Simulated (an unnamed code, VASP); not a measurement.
**Co: VASP beside the unnamed code**

The input INCAR:

```
PREC     = Accurate       # precision mode
ENCUT    = 520            # plane-wave cutoff, eV
EDIFF    = 1E-6           # SCF threshold, eV
ISMEAR   = -1             # smearing method
SIGMA    = 0.05           # smearing width, eV
LREAL    = False          # projectors in reciprocal space
LASPH    = True           # aspherical terms in the spheres
NELM     = 150            # most SCF steps
ALGO     = Normal         # electronic algorithm
ISIF     = 2              # what is computed and relaxed
LWAVE    = False          # write WAVECAR
LCHARG   = True           # write CHGCAR
ISPIN    = 2              # spin polarisation
MAGMOM   = 2 2            # initial moments
LORBIT   = 11             # projections on sites
LMAXMIX  = 4              # l up to which the mixer works
GGA      = PS             # functional
LELF     = True           # ELF
LVHAR    = True         
NBANDS   = 20             # bands
```

File KPOINTS:

```
regular mesh
0
Gamma
  19 19 10
```

File POSCAR:

```
Co
1.0
    2.5190008694      0.0000000000      0.0000000000
   -1.2595004347      2.1815187451      0.0000000000
    0.0000000000      0.0000000000      4.1319100000
Co
2
Direct
    0.3333333333      0.6666666667      0.2500000000
    0.6666666667      0.3333333333      0.7500000000
```

Input for the unnamed code:

```yaml
crystal:
  lattice:
    - [2.5190008694, 0.0, 0.0]
    - [-1.2595004347, 2.1815187451, 0.0]
    - [0.0, 0.0, 4.13191]
  atoms:
    - { symbol: Co, position: [0.3333333333, 0.6666666667, 0.25], spin: 2.0 }
    - { symbol: Co, position: [0.6666666667, 0.3333333333, 0.75], spin: 2.0 }
magnetization:
  spin_polarized: true
kpoints:
  mp_grid: { grid: [19, 19, 10] }
  band_path:
    path:
      - [0.0, 0.0, 0.0]
      - [0.5, 0.0, 0.0]
      - [0.3333333333, 0.3333333333, 0.0]
      - [0.0, 0.0, 0.0]
      - [0.0, 0.0, 0.5]
      - [0.5, 0.0, 0.5]
      - [0.3333333333, 0.3333333333, 0.5]
      - [0.0, 0.0, 0.5]
      - [0.5, 0.0, 0.5]
    npoints: 5
scf:
  occupations: { method: fermi_dirac, width: 0.05 }
hamiltonian:
  xc: pbesol
  pseudopotentials: { kind: all_electron, lapw: { basis_error: 0.0005 } }
output:
  forces: true
  stress: true
  eigenvalues: true
```

Change from the starting cell: zz strain of +1 %.

Alike in both runs: task single point; functional PBEsol; k mesh 19 × 19 × 10; occupations fermi-dirac, width 0.05 eV; collinear spin.

|  | VASP | unnamed code |
| --- | --- | --- |
| version | VASP 6.6.1 | unnamed code |
| potentials or method | VASP PAW PBE potentials, release 64 (Co), cutoff 520 eV | all-electron LAPW, scalar-relativistic |

|  | VASP | unnamed code | unnamed code less VASP |
| --- | --- | --- | --- |
| pressure (GPa) | -18.1 | -17.7 | +0.44 |
| traceless stress, the component that is largest in VASP (GPa) | -2.46 | -2.38 | +0.076 |
| net moment per atom (μB) | 1.65 | 1.66 | +0.012 |
| size of the moment on the site where the two differ most (μB) | 1.67 | 1.71 | +0.039 |

VASP's potentials were made for PBE, not for PBEsol. Site moments also hang on the region over which each program counts them. The unnamed code ran all-electron here, and VASP with PAW potentials.

How long it took:

|  | VASP | unnamed code |
| --- | --- | --- |
| wall time | not given | 109 s |
| run on | 1 core | 1 thread |
| processor | AMD EPYC (Zen 3) | Arm Neoverse V2 |
| launch command | `mpirun -np 1 vasp_std > vasp.out` | `dft run input.yaml --threads 1 --pin off --max-ram 3072MiB --backend cpu --events-out ev --progress --plain --runs-dir out` |

Each run was timed once on a host shared with other jobs, which can slow it. A time includes anything else that the run computed. The unnamed code was a development build.
